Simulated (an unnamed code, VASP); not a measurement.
## One calculation of Fe, two programs

```xyz
4
Lattice="2.5510 0.0000 0.0000 -1.2755 2.2092 0.0000 0.0000 0.0000 8.8697" Properties=species:S:1:pos:R:3 pbc="T T T"
Fe    1.2755    2.2092    8.8697
Fe    2.5510    0.0000    4.4348
Fe    0.0000    1.4728    2.2174
Fe    1.2755    0.7364    6.6523
```

Alike in both runs: task single point; functional BLYP; k mesh 19 × 19 × 5; occupations fermi-dirac, width 0.05 eV; collinear spin.

|  | VASP | unnamed code |
| --- | --- | --- |
| version | VASP 6.6.1 | unnamed code |
| potentials or method | VASP PAW PBE potentials, release 64 (Fe) | plane waves (420 eV) with PAW, scalar-relativistic |
| plane-wave cutoff (eV) | 520 | 420 |
| valence electrons in the cell | 32 | 64 |

VASP gave:

| Quantity | Value |
| --- | --- |
| net moment per atom (μB) | 2.56 |
| size of the moment on the site where the two differ most (μB) | 2.55 |

Task: Estimate the unnamed code's values.

Result: net moment per atom (μB): 2.56; size of the moment on the site where the two differ most (μB): 2.59.

VASP's potentials were made for PBE, not for BLYP. Site moments also hang on the region over which each program counts them. VASP's potentials hold 32 valence electrons a cell and the unnamed code's 64, so a difference there can come from the potentials and not from the codes.

Cost of the runs:

- unnamed code: 11 s of wall time on 2 threads of an Intel Xeon 6975P-C (Granite Rapids), started by `dft run input.yaml --threads 2 --pin off --max-ram 5120MiB --backend cpu --events-out ev --progress --plain --runs-dir out`.

Each time is that of a single run on a shared host, so it is rough. A run may also have computed things that aren't shown. The unnamed code was a development build. These times show the scale of the cost.
